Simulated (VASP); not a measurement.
# MgTe (P6_3mc) in VASP: single point with PBEsol

Aim: the single point of MgTe with PBEsol.

Everything below comes from runs of VASP 6.6.1. Logs are shortened: lines on timing, memory, paths and dates and some standing lists are left out, and cuts for length are marked.

**1. The cell of the first run**

Symmetry: P6_3mc, No. 186, hexagonal system. The conventional cell has a = 4.530 Å, b = 4.530 Å, c = 7.364 Å, α = 90.00°, β = 90.00°, γ = 120.00°. Mg (site symmetry 3m) has 4 Te at 2.77 Å within 3.6 Å. Within 3.6 Å of Te (site symmetry 3m) lie 4 Mg at 2.77 Å.

**2. Single point, PBEsol**

Input file INCAR:

```
PREC = Accurate
ENCUT = 600
EDIFF = 1E-6
ISMEAR = 0
SIGMA = 0.02
LREAL = F
LASPH = T
NELM = 120
ALGO = Normal
ISIF = 2
LWAVE = F
LCHARG = F
GGA = PS
NBANDS = 16
GGA_COMPAT = F
```

Input file KPOINTS:

```
Automatic mesh
0
Gamma
  9 9 4
```

Input file POSCAR:

```
MgTe
1.0
    4.5301093294      0.0000000000      0.0000000000
   -2.2650546647      3.9231897612      0.0000000000
    0.0000000000      0.0000000000      7.3641643502
Mg Te
2 2
Direct
    0.3333333333      0.6666666667      0.0001339411
    0.6666666667      0.3333333333      0.5001339411
    0.3333333333      0.6666666667      0.3768660589
    0.6666666667      0.3333333333      0.8768660589
```

Potentials or basis: VASP PAW PBE potentials, release 64 (Mg, Te).

On the command line:

```
$ cat potpaw_PBE.64/Mg/POTCAR potpaw_PBE.64/Te/POTCAR > POTCAR
$ mpirun -np 1 vasp_std > vasp.out
```

OUTCAR:

```text
PREC = Accurate
   ENCUT = 600
   EDIFF = 1E-6
   ISMEAR = 0
   LREAL = F
   LASPH = T
   NELM = 120
   ISIF = 2
   GGA = PS

 ion  position               nearest neighbor table
   1  0.333  0.667  0.000-   4 2.77   4 2.77   4 2.77   3 2.77
   2  0.667  0.333  0.500-   3 2.77   3 2.77   3 2.77   4 2.77
   3  0.333  0.667  0.377-   2 2.77   2 2.77   2 2.77   1 2.77
   4  0.667  0.333  0.877-   1 2.77   1 2.77   1 2.77   2 2.77

  LATTYP: Found a hexagonal cell.
 ALAT       =     4.5301093294
 C/A-ratio  =     1.6256041112

  Lattice vectors:

 A1 = (   4.5301093294,   0.0000000000,   0.0000000000)
 A2 = (  -2.2650546647,   3.9231897612,   0.0000000000)
 A3 = (   0.0000000000,   0.0000000000,   7.3641643502)

Analysis of symmetry for initial positions (statically):
=====================================================================
 Subroutine PRICEL returns:
 Original cell was already a primitive cell.

 Routine SETGRP: Setting up the symmetry group for a
 hexagonal supercell.

 Subroutine GETGRP returns: Found 12 space group operations
 (whereof  6 operations were pure point group operations)
 out of a pool of 24 trial point group operations.

The static configuration has the point symmetry C_3v.
 The point group associated with its full space group is C_6v.

Analysis of symmetry for dynamics (positions and initial velocities):
=====================================================================
 Subroutine PRICEL returns:
 Original cell was already a primitive cell.

 Routine SETGRP: Setting up the symmetry group for a
 hexagonal supercell.

 Subroutine GETGRP returns: Found 12 space group operations
 (whereof  6 operations were pure point group operations)
 out of a pool of 24 trial point group operations.

The dynamic configuration has the point symmetry C_3v.
 The point group associated with its full space group is C_6v.

 Subroutine INISYM returns: Found 12 space group operations
 (whereof  6 operations are pure point group operations),
 and found     1 'primitive' translations

----------------------------------------------------------------------------------------

                                     Primitive cell

  volume of cell :     130.8795

  direct lattice vectors                    reciprocal lattice vectors
     4.530109329  0.000000000  0.000000000     0.220745224  0.127447315  0.000000000
    -2.265054665  3.923189761  0.000000000     0.000000000  0.254894629  0.000000000
     0.000000000  0.000000000  7.364164350     0.000000000  0.000000000  0.135792733

  length of vectors
     4.530109329  4.530109329  7.364164350     0.254894629  0.254894629  0.135792733

  position of ions in fractional coordinates (direct lattice)
     0.333333333  0.666666667  0.000133941
     0.666666667  0.333333333  0.500133941
     0.333333333  0.666666667  0.376866059
     0.666666667  0.333333333  0.876866059

  ion indices of the primitive-cell ions
   primitive index   ion index
                 1           1
                 2           2
                 3           3
                 4           4

----------------------------------------------------------------------------------------

 KPOINTS: Automatic mesh

Automatic generation of k-mesh.
 Grid dimensions read from file:
 generate k-points for:    9    9    4

 Generating k-lattice:

  Cartesian coordinates                     Fractional coordinates (reciprocal lattice)
     0.024527247  0.014160813  0.000000000     0.111111111  0.000000000  0.000000000
     0.000000000  0.028321625  0.000000000     0.000000000  0.111111111  0.000000000
     0.000000000  0.000000000  0.033948183     0.000000000  0.000000000  0.250000000

  Length of vectors
     0.028321625  0.028321625  0.033948183

  Shift w.r.t. Gamma in fractional coordinates (k-lattice)
     0.000000000  0.000000000  0.000000000

 Subroutine IBZKPT returns following result:
 ===========================================

 Found     36 irreducible k-points:

 Following reciprocal coordinates:
            Coordinates               Weight
  0.000000  0.000000  0.000000      1.000000
  0.111111  0.000000  0.000000      6.000000
  0.222222  0.000000  0.000000      6.000000
  0.333333  0.000000  0.000000      6.000000
  0.444444  0.000000  0.000000      6.000000
  0.111111  0.111111  0.000000      6.000000
[... 16 lines left out ...]
  0.333333  0.222222  0.250000     24.000000
  0.333333  0.333333  0.250000      4.000000
 [... further k-points ...]
   k-points           NKPTS =     36   k-points in BZ     NKDIM =     36   number of bands    NBANDS=     16
   number of dos      NEDOS =    301   number of ions     NIONS =      4
   total plane-waves  NPLWV =  77760
   dimension x,y,z NGX =    36 NGY =   36 NGZ =   60
   dimension x,y,z NGXF=    72 NGYF=   72 NGZF=  120
   ions per type =               2   2
   NGX,Y,Z   is equivalent  to a cutoff of  13.21, 13.21, 13.54 a.u.
   NGXF,Y,Z  is equivalent  to a cutoff of  26.42, 26.42, 27.09 a.u.
 SYSTEM =  unknown system
   PREC   = accura    normal or accurate (medium, high low for compatibility)
   ISTART =      0    job   : 0-new  1-cont  2-samecut
   ICHARG =      2    charge: 1-file 2-atom 10-const
   ISPIN  =      1    spin polarized calculation?
   LNONCOLLINEAR =      F non collinear calculations
   LSORBIT =      F    spin-orbit coupling
   LASPH  =      T    aspherical Exc in radial PAW
   ENCUT  =  600.0 eV  44.10 Ry    6.64 a.u.   9.05  9.05 14.71*2*pi/ulx,y,z
   NELM   =    120;   NELMIN=  2; NELMDL= -5     # of ELM steps
   EDIFF  = 0.1E-05   stopping-criterion for ELM
   LREAL  =      F    real-space projection
   EDIFFG = 0.1E-04   stopping-criterion for IOM
   NSW    =      0    number of steps for IOM
   IBRION =     -1    ionic relax: 0-MD 1-quasi-New 2-CG
   NFREE  =      0    steps in history (QN), initial steepest desc. (CG)
   ISIF   =      2    stress and relaxation
   ISYM   =      2    0-nonsym 1-usesym 2-fastsym
   POTIM  = 0.5000    time-step for ionic-motion
   TEBEG  =    0.0;   TEEND  =   0.0 temperature during run
   PSTRESS=    0.0 pullay stress
   NELECT =      16.0000    total number of electrons
   NUPDOWN=      -1.0000    fix difference up-down
   EMIN   =  10.00;   EMAX   =-10.00  energy-range for DOS
   EFERMI =   0.00;   METHOD = LEGACY
   ISMEAR =     0;   SIGMA  =   0.02  broadening in eV -4-tet -1-fermi 0-gaus
   EFERMI_NEDOS =   21; number of points for ismear=-14 and -15
   IALGO  =     38    algorithm
   IMIX   =      4    mixing-type and parameters
     AMIX     =   0.40;   BMIX     =  1.00
     AMIX_MAG =   1.60;   BMIX_MAG =  1.00
  volume/ion in A,a.u.               =      32.72       220.80
  Fermi-wavevector in a.u.,A,eV,Ry     =   0.812502  1.535406  8.982011  0.660159
  Thomas-Fermi vector in A             =   1.922056
   LORBIT       =      0    0 simple, 1 ext, 2 COOP (PROOUT), +10 PAW based schemes
   GGA     = PS    functional components
   LHFCALC =     F    Hartree Fock is set to
   AEXX    =    0.0000 exact exchange contribution
   IVDW    =     0    specifies the selected vdW correction
   LEPSILON=     F    determine dielectric tensor
   LRPA    =     F    only Hartree local field effects (RPA)
 non-spin polarized calculation
 Gauss-broadening in eV      SIGMA  =   0.02
  energy-cutoff  :      600.00
  volume of cell :      130.88
 maximum number of plane-waves:      4395
   NGX = 19   NGY = 19   NGZ = 29

 number of electron      16.0000001 magnetization

 Free energy of the ion-electron system (eV)
  ---------------------------------------------------
  ext. energy  EPLUGINS =         0.00000000
  ---------------------------------------------------
  free energy    TOTEN  =       -13.78608020 eV

  energy without entropy =      -13.78608020  energy(sigma->0) =      -13.78608020

 E-fermi :   2.1717     XC(G=0):  -8.1093

 val. band max:        2.0360187682   @ k =   0.0000   0.0000   0.0000
 cond. band min:       4.5168098538   @ k =   0.0000   0.0000   0.0000
 fundamental gap:      2.4807910855
 Fermi energy:         2.1717100446

 k-point     1 :       0.0000    0.0000    0.0000
  band No.  band energies     occupation
      1      -8.3246      2.00000
      2      -7.6760      2.00000
      3      -1.3534      2.00000
      4       1.5141      2.00000
      5       1.5141      2.00000
      6       2.0193      2.00000
[... 8 lines left out ...]
     15       8.2874      0.00000
     16       9.2356      0.00000

 k-point     2 :       0.1111    0.0000    0.0000
  band No.  band energies     occupation
      1      -8.2684      2.00000
      2      -7.6445      2.00000
      3      -1.2713      2.00000
      4       1.0454      2.00000
      5       1.3923      2.00000
      6       1.4950      2.00000
[... 8 lines left out ...]
     15       8.5728      0.00000
     16       8.5752      0.00000

 k-point     3 :       0.2222    0.0000    0.0000
  band No.  band energies     occupation
      1      -8.1136      2.00000
      2      -7.5670      2.00000
      3      -1.0469      2.00000
      4       0.1914      2.00000
      5       0.6081      2.00000
      6       1.1356      2.00000
[... 8 lines left out ...]
     15       8.6676      0.00000
     16       9.0182      0.00000

 k-point     4 :       0.3333    0.0000    0.0000
  band No.  band energies     occupation
      1      -7.9048      2.00000
      2      -7.4917      2.00000
      3      -0.8806      2.00000
      4      -0.3815      2.00000
      5      -0.1135      2.00000
      6       0.8961      2.00000
[... 8 lines left out ...]
     15       9.0111      0.00000
     16       9.9782      0.00000
[... 324 lines left out ...]
 k-point    22 :       0.2222    0.2222    0.2500
  band No.  band energies     occupation
      1      -7.7517      2.00000
      2      -7.5181      2.00000
      3      -0.9291      2.00000
      4      -0.6352      2.00000
      5       0.3639      2.00000
      6       0.3935      2.00000
[... 8 lines left out ...]
     15       8.5983      0.00000
     16       9.6072      0.00000

 k-point    23 :       0.3333    0.2222    0.2500
  band No.  band energies     occupation
      1      -7.6128      2.00000
      2      -7.4947      2.00000
      3      -1.0193      2.00000
      4      -0.8253      2.00000
      5      -0.0230      2.00000
      6       0.5993      2.00000
[... 8 lines left out ...]
     15       9.5508      0.00000
     16       9.8018      0.00000

 k-point    24 :       0.3333    0.3333    0.2500
  band No.  band energies     occupation
      1      -7.5253      2.00000
      2      -7.5253      2.00000
      3      -0.8568      2.00000
      4      -0.8568      2.00000
      5      -0.3392      2.00000
      6       0.3829      2.00000
[... 8 lines left out ...]
     15       9.6705      0.00000
     16       9.9514      0.00000

 [... further k-points ...]

------------------------ aborting loop because EDIFF is reached ----------------------------------------

  FORCE on cell =-STRESS in cart. coord.  units (eV):
  Direction    XX          YY          ZZ          XY          YZ          ZX
  --------------------------------------------------------------------------------------
  -------------------------------------------------------------------------------------
  Total        0.6517642      0.6517642      0.6444714      0.0000000      0.0000000      0.0000000
  in kB        7.9786538      7.9786538      7.8893782      0.0000000      0.0000000      0.0000000
  external PRESSURE =       7.9488953 kB  Pullay stress =       0.0000000 kB

 VOLUME and BASIS-vectors are now :
 -----------------------------------------------------------------------------
  energy-cutoff  :      600.00
  volume of cell :      130.88
      direct lattice vectors                 reciprocal lattice vectors
     4.530109329  0.000000000  0.000000000     0.220745224  0.127447315  0.000000000
    -2.265054665  3.923189761  0.000000000     0.000000000  0.254894629  0.000000000
     0.000000000  0.000000000  7.364164350     0.000000000  0.000000000  0.135792733

 POSITION                                       TOTAL-FORCE (eV/Angst)
 -----------------------------------------------------------------------------------
     -0.00000      2.61546      0.00099        -0.000000      0.000000     -0.000149
      2.26505      1.30773      3.68307         0.000000     -0.000000     -0.000149
     -0.00000      2.61546      2.77530        -0.000000      0.000000      0.000149
      2.26505      1.30773      6.45739         0.000000     -0.000000      0.000149
 -----------------------------------------------------------------------------------
    total drift:                               -0.000000     -0.000000      0.001118

  FREE ENERGIE OF THE ION-ELECTRON SYSTEM (eV)
  ---------------------------------------------------
  free  energy   TOTEN  =       -13.7860802015 eV

  energy  without entropy=      -13.7860802015  energy(sigma->0) =      -13.78608020
```

Wall time 2.5 min (1 thread of Intel Xeon 8259CL, shared host); peak memory 0.31 GiB.

Results:

```yaml
Free_energy: -13.7861 eV
Pressure: 0.8 GPa
Band_gap_on_the_k_mesh: 2.48 eV
```

Levels at points of the mesh, in eV from the valence-band top:
```tsv
k point	band 5	band 6	band 7	band 8	band 9	band 10	band 11	band 12
(0.00, 0.00, 0.00)	-0.52	-0.02	-0.02	0.00	2.48	2.96	5.26	5.26
(0.00, 0.00, 0.50)	-0.28	-0.28	-0.28	-0.28	3.47	3.47	5.50	5.50
```

Caveat: the PAW data sets were made with another functional, which shifts forces and pressure a little; spin-orbit coupling is left out, which moves the levels of the heavy elements.
